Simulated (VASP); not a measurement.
A run of VASP 6.6.1 is set up as follows.

The input INCAR:

```
SYSTEM = GaP
PREC = Accurate ; ENCUT = 500
EDIFF = 1E-6 ; ISMEAR = 0
SIGMA = 0.02 ; LREAL = .False.
LASPH = .True. ; NELM = 120
ALGO = Normal ; ISIF = 2
LWAVE = .False. ; LCHARG = .False.
GGA = PE ; NBANDS = 16
GGA_COMPAT = .False.
```

File KPOINTS:

```
Automatic mesh
0
Gamma
  8 8 8
  0 0 0
```

The input POSCAR:

```
GaP
1.0
    0.0049054500      2.8888467575      2.9210319600
    2.8008211825      0.0272797525      2.8986576575
    2.8003306375      2.8659819100      0.0277702975
Ga P
1 1
Direct
    0.0061939272      0.0119145033     -0.0174369324
    0.7438060728      0.7380854967      0.7674369324
```

Potentials or basis: VASP PAW PBE potentials, release 64 (Ga_d, P).

Command:

```console
$ cat potpaw_PBE.64/Ga_d/POTCAR potpaw_PBE.64/P/POTCAR > POTCAR
$ mpirun -np 1 vasp_std > vasp.out
```

Question: Predict the band gap on the k mesh.

Answer: 0.36 eV.

Question: What does it give for the largest force?

Answer: 0.848 eV/Å.

Question: Predict the pressure.

Answer: -6.1 GPa.

Stress tensor (GPa, compression positive):
```
-4.74 -1.23  0.64
-1.23 -6.28 -0.98
 0.64 -0.98 -7.22
```

Caveat: the cell differs from its parent crystal (atoms moved at random and the cell strained at random); the cell stands under tension. A k mesh can miss the band edges.

The PBE single point behind this (2 atoms in its input) took 4 min on one MPI rank of AMD EPYC 7R13. The host was shared with other jobs, which can slow a run.
